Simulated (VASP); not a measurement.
# Ru (P6_3/mmc) in VASP: single point with LDA

Aim: the single point of Ru with LDA.

Program: VASP 6.6.1. These are calculated values, not measurements. Logs are shortened: lines on timing, memory, paths and dates and some standing lists are left out, and cuts for length are marked.

## 1. The cell of the first run

Symmetry: P6_3/mmc, No. 194, hexagonal system. The conventional cell has a = 2.674 Å, b = 2.674 Å, c = 4.227 Å, α = 90.00°, β = 90.00°, γ = 120.00°. Ru (site symmetry -6m2) has 12 Ru at 2.62 to 2.67 Å within 3.5 Å.

## 2. Single point, LDA

INCAR reads:

```
PREC = Accurate ; ENCUT = 500
EDIFF = 1E-6 ; ISMEAR = 0
SIGMA = 0.1 ; LREAL = F
LASPH = T ; NELM = 120
ALGO = Normal ; ISIF = 2
LWAVE = F ; LCHARG = T
GGA = CA ; LELF = T
LVHAR = T ; NBANDS = 21
GGA_COMPAT = F
```

KPOINTS reads:

```
regular mesh
0
Gamma
  18 18 10
```

POSCAR reads:

```
Ru
1.0
    2.6740711062      0.0000000000      0.0000000000
   -1.3370355531      2.3158135095      0.0000000000
    0.0000000000      0.0000000000      4.2267519247
Ru
2
Direct
    0.3333333333      0.6666666667      0.2500000000
    0.6666666667      0.3333333333      0.7500000000
```

Potentials or basis: VASP PAW LDA potentials, release 64 (Ru_pv).

Command:

```sh
cat potpaw_LDA.64/Ru_pv/POTCAR > POTCAR
mpirun -np 1 vasp_std > vasp.out
```

OUTCAR:

```text
PREC = Accurate
   ENCUT = 500
   EDIFF = 1E-6
   ISMEAR = 0
   LREAL = F
   LASPH = T
   NELM = 120
   ISIF = 2
   GGA = CA

 ion  position               nearest neighbor table
   1  0.333  0.667  0.250-   2 2.62   2 2.62   2 2.62   2 2.62   2 2.62   2 2.62
   2  0.667  0.333  0.750-   1 2.62   1 2.62   1 2.62   1 2.62   1 2.62   1 2.62

  LATTYP: Found a hexagonal cell.
 ALAT       =     2.6740711062
 C/A-ratio  =     1.5806430558

  Lattice vectors:

 A1 = (   2.6740711062,   0.0000000000,   0.0000000000)
 A2 = (  -1.3370355531,   2.3158135095,   0.0000000000)
 A3 = (   0.0000000000,   0.0000000000,   4.2267519247)

Analysis of symmetry for initial positions (statically):
=====================================================================
 Subroutine PRICEL returns:
 Original cell was already a primitive cell.

 Routine SETGRP: Setting up the symmetry group for a
 hexagonal supercell.

 Subroutine GETGRP returns: Found 24 space group operations
 (whereof 12 operations were pure point group operations)
 out of a pool of 24 trial point group operations.

The static configuration has the point symmetry D_3d.
 The point group associated with its full space group is D_6h.

Analysis of symmetry for dynamics (positions and initial velocities):
=====================================================================
 Subroutine PRICEL returns:
 Original cell was already a primitive cell.

 Routine SETGRP: Setting up the symmetry group for a
 hexagonal supercell.

 Subroutine GETGRP returns: Found 24 space group operations
 (whereof 12 operations were pure point group operations)
 out of a pool of 24 trial point group operations.

The dynamic configuration has the point symmetry D_3d.
 The point group associated with its full space group is D_6h.

 Subroutine INISYM returns: Found 24 space group operations
 (whereof 12 operations are pure point group operations),
 and found     1 'primitive' translations

----------------------------------------------------------------------------------------

                                     Primitive cell

  volume of cell :      26.1748

  direct lattice vectors                    reciprocal lattice vectors
     2.674071106  0.000000000  0.000000000     0.373961634  0.215906850  0.000000000
    -1.337035553  2.315813509  0.000000000     0.000000000  0.431813700  0.000000000
     0.000000000  0.000000000  4.226751925     0.000000000  0.000000000  0.236588288

  length of vectors
     2.674071106  2.674071106  4.226751925     0.431813700  0.431813700  0.236588288

  position of ions in fractional coordinates (direct lattice)
     0.333333333  0.666666667  0.250000000
     0.666666667  0.333333333  0.750000000

  ion indices of the primitive-cell ions
   primitive index   ion index
                 1           1
                 2           2

----------------------------------------------------------------------------------------

 KPOINTS: regular mesh

Automatic generation of k-mesh.
 Grid dimensions read from file:
 generate k-points for:   18   18   10

 Generating k-lattice:

  Cartesian coordinates                     Fractional coordinates (reciprocal lattice)
     0.020775646  0.011994825  0.000000000     0.055555556  0.000000000  0.000000000
     0.000000000  0.023989650  0.000000000     0.000000000  0.055555556  0.000000000
     0.000000000  0.000000000  0.023658829     0.000000000  0.000000000  0.100000000

  Length of vectors
     0.023989650  0.023989650  0.023658829

  Shift w.r.t. Gamma in fractional coordinates (k-lattice)
     0.000000000  0.000000000  0.000000000

 Subroutine IBZKPT returns following result:
 ===========================================

 Found    222 irreducible k-points:

 Following reciprocal coordinates:
            Coordinates               Weight
  0.000000  0.000000  0.000000      1.000000
  0.055556  0.000000  0.000000      6.000000
  0.111111  0.000000  0.000000      6.000000
  0.166667  0.000000  0.000000      6.000000
  0.222222 -0.000000  0.000000      6.000000
  0.277778 -0.000000  0.000000      6.000000
[... 16 lines left out ...]
  0.333333  0.111111  0.000000     12.000000
  0.388889  0.111111  0.000000     12.000000
 [... further k-points ...]
   k-points           NKPTS =    222   k-points in BZ     NKDIM =    222   number of bands    NBANDS=     21
   number of dos      NEDOS =    301   number of ions     NIONS =      2
   total plane-waves  NPLWV =  12800
   dimension x,y,z NGX =    20 NGY =   20 NGZ =   32
   dimension x,y,z NGXF=    40 NGYF=   40 NGZF=   64
   ions per type =               2
   NGX,Y,Z   is equivalent  to a cutoff of  12.43, 12.43, 12.59 a.u.
   NGXF,Y,Z  is equivalent  to a cutoff of  24.87, 24.87, 25.17 a.u.
 SYSTEM =  unknown system
   PREC   = accura    normal or accurate (medium, high low for compatibility)
   ISTART =      0    job   : 0-new  1-cont  2-samecut
   ICHARG =      2    charge: 1-file 2-atom 10-const
   ISPIN  =      1    spin polarized calculation?
   LNONCOLLINEAR =      F non collinear calculations
   LSORBIT =      F    spin-orbit coupling
   LASPH  =      T    aspherical Exc in radial PAW
   ENCUT  =  500.0 eV  36.75 Ry    6.06 a.u.   4.88  4.88  7.71*2*pi/ulx,y,z
   NELM   =    120;   NELMIN=  2; NELMDL= -5     # of ELM steps
   EDIFF  = 0.1E-05   stopping-criterion for ELM
   LREAL  =      F    real-space projection
   EDIFFG = 0.1E-04   stopping-criterion for IOM
   NSW    =      0    number of steps for IOM
   IBRION =     -1    ionic relax: 0-MD 1-quasi-New 2-CG
   NFREE  =      0    steps in history (QN), initial steepest desc. (CG)
   ISIF   =      2    stress and relaxation
   ISYM   =      2    0-nonsym 1-usesym 2-fastsym
   POTIM  = 0.5000    time-step for ionic-motion
   TEBEG  =    0.0;   TEEND  =   0.0 temperature during run
   PSTRESS=    0.0 pullay stress
   NELECT =      28.0000    total number of electrons
   NUPDOWN=      -1.0000    fix difference up-down
   EMIN   =  10.00;   EMAX   =-10.00  energy-range for DOS
   EFERMI =   0.00;   METHOD = LEGACY
   ISMEAR =     0;   SIGMA  =   0.10  broadening in eV -4-tet -1-fermi 0-gaus
   EFERMI_NEDOS =   21; number of points for ismear=-14 and -15
   IALGO  =     38    algorithm
   IMIX   =      4    mixing-type and parameters
     AMIX     =   0.40;   BMIX     =  1.00
     AMIX_MAG =   1.60;   BMIX_MAG =  1.00
  volume/ion in A,a.u.               =      13.09        88.32
  Fermi-wavevector in a.u.,A,eV,Ry     =   1.674299  3.163967 38.140911  2.803278
  Thomas-Fermi vector in A             =   2.759119
   LORBIT       =      0    0 simple, 1 ext, 2 COOP (PROOUT), +10 PAW based schemes
   GGA     = CA    functional components
   LHFCALC =     F    Hartree Fock is set to
   AEXX    =    0.0000 exact exchange contribution
   IVDW    =     0    specifies the selected vdW correction
   LEPSILON=     F    determine dielectric tensor
   LRPA    =     F    only Hartree local field effects (RPA)
 non-spin polarized calculation
 Gauss-broadening in eV      SIGMA  =   0.10
  energy-cutoff  :      500.00
  volume of cell :       26.17
 maximum number of plane-waves:       693
 NGX is ok and might be reduce to    20

 number of electron      27.9999992 magnetization

 Free energy of the ion-electron system (eV)
  ---------------------------------------------------
  ext. energy  EPLUGINS =         0.00000000
  ---------------------------------------------------
  free energy    TOTEN  =       -21.39364283 eV

  energy without entropy =      -21.38506868  energy(sigma->0) =      -21.38935576

 E-fermi :  13.3760     XC(G=0): -14.6069

 val. band max:       13.3739438283   @ k =   0.1667   0.1111   0.3000
 cond. band min:      13.3943156860   @ k =   0.4444   0.1111   0.5000
 fundamental gap:      0.0203718576
 Fermi energy:        13.3760405393

 k-point     1 :       0.0000    0.0000    0.0000
  band No.  band energies     occupation
      1     -30.2283      2.00000
      2     -29.1550      2.00000
      3     -29.1550      2.00000
      4     -28.9602      2.00000
      5     -28.9602      2.00000
      6     -28.9137      2.00000
[... 13 lines left out ...]
     20      23.3273      0.00000
     21      24.1429      0.00000

 k-point     2 :       0.0556    0.0000    0.0000
  band No.  band energies     occupation
      1     -30.2162      2.00000
      2     -29.1810      2.00000
      3     -29.1638      2.00000
      4     -28.9874      2.00000
      5     -28.9637      2.00000
      6     -28.9193      2.00000
[... 13 lines left out ...]
     20      23.3274      0.00000
     21      24.1256      0.00000

 k-point     3 :       0.1111    0.0000    0.0000
  band No.  band energies     occupation
      1     -30.1806      2.00000
      2     -29.2558      2.00000
      3     -29.1887      2.00000
      4     -29.0648      2.00000
      5     -28.9740      2.00000
      6     -28.9361      2.00000
[... 13 lines left out ...]
     20      23.3274      0.00000
     21      24.0674      0.00000

 k-point     4 :       0.1667    0.0000    0.0000
  band No.  band energies     occupation
      1     -30.1237      2.00000
      2     -29.3705      2.00000
      3     -29.2259      2.00000
      4     -29.1812      2.00000
      5     -28.9906      2.00000
      6     -28.9643      2.00000
[... 13 lines left out ...]
     20      23.3274      0.00000
     21      23.9618      0.00000

 k-point     5 :       0.2222   -0.0000    0.0000
  band No.  band energies     occupation
      1     -30.0489      2.00000
      2     -29.5110      2.00000
      3     -29.3202      2.00000
      4     -29.2700      2.00000
      5     -29.0121      2.00000
      6     -29.0037      2.00000
[... 13 lines left out ...]
     20      23.3273      0.00000
     21      23.8220      0.00000
[... 382 lines left out ...]
     20      23.3272      0.00000
     21      23.7477      0.00000

 k-point    22 :       0.2778    0.1111    0.0000
  band No.  band energies     occupation
      1     -29.8402      2.00000
      2     -29.7846      2.00000
      3     -29.6299      2.00000
      4     -29.3741      2.00000
      5     -29.1295      2.00000
      6     -29.1176      2.00000
[... 13 lines left out ...]
     20      23.6867      0.00000
     21      23.7157      0.00000

 k-point    23 :       0.3333    0.1111    0.0000
  band No.  band energies     occupation
      1     -29.8910      2.00000
      2     -29.7501      2.00000
      3     -29.7015      2.00000
      4     -29.4280      2.00000
      5     -29.1921      2.00000
      6     -29.1417      2.00000
[... 13 lines left out ...]
     20      23.3273      0.00000
     21      24.4975      0.00000

 k-point    24 :       0.3889    0.1111    0.0000
  band No.  band energies     occupation
      1     -29.9601      2.00000
      2     -29.7481      2.00000
      3     -29.6770      2.00000
      4     -29.4626      2.00000
      5     -29.2472      2.00000
      6     -29.1574      2.00000
[... 13 lines left out ...]
     20      23.3266      0.00000
     21      24.8311      0.00000

 [... further k-points ...]

------------------------ aborting loop because EDIFF is reached ----------------------------------------

  FORCE on cell =-STRESS in cart. coord.  units (eV):
  Direction    XX          YY          ZZ          XY          YZ          ZX
  --------------------------------------------------------------------------------------
  -------------------------------------------------------------------------------------
  Total        0.1529568      0.1529568      0.1625931      0.0000000     -0.0000000      0.0000000
  in kB        9.3625941      9.3625941      9.9524344      0.0000000     -0.0000000      0.0000000
  external PRESSURE =       9.5592075 kB  Pullay stress =       0.0000000 kB

 VOLUME and BASIS-vectors are now :
 -----------------------------------------------------------------------------
  energy-cutoff  :      500.00
  volume of cell :       26.17
      direct lattice vectors                 reciprocal lattice vectors
     2.674071106  0.000000000  0.000000000     0.373961634  0.215906850  0.000000000
    -1.337035553  2.315813509  0.000000000     0.000000000  0.431813700  0.000000000
     0.000000000  0.000000000  4.226751925     0.000000000  0.000000000  0.236588288

 POSITION                                       TOTAL-FORCE (eV/Angst)
 -----------------------------------------------------------------------------------
     -0.00000      1.54388      1.05669         0.000000     -0.000000      0.000000
      1.33704      0.77194      3.17006        -0.000000      0.000000      0.000000
 -----------------------------------------------------------------------------------
    total drift:                               -0.000000      0.000000     -0.000000

  FREE ENERGIE OF THE ION-ELECTRON SYSTEM (eV)
  ---------------------------------------------------
  free  energy   TOTEN  =       -21.3936428327 eV

  energy  without entropy=      -21.3850686817  energy(sigma->0) =      -21.38935576
```

Run time: 59 s. Hardware: 1 thread of Intel Xeon (Emerald Rapids), shared host; peak memory 0.2 GiB.

What came out:

- Free energy: -21.3936 eV
- Pressure: 1.0 GPa
- Band gap on the k mesh: zero (bands 14 and 15 overlap by 3.32 eV)

The gap in the log of VASP goes by the Fermi energy; the results here count the filled bands.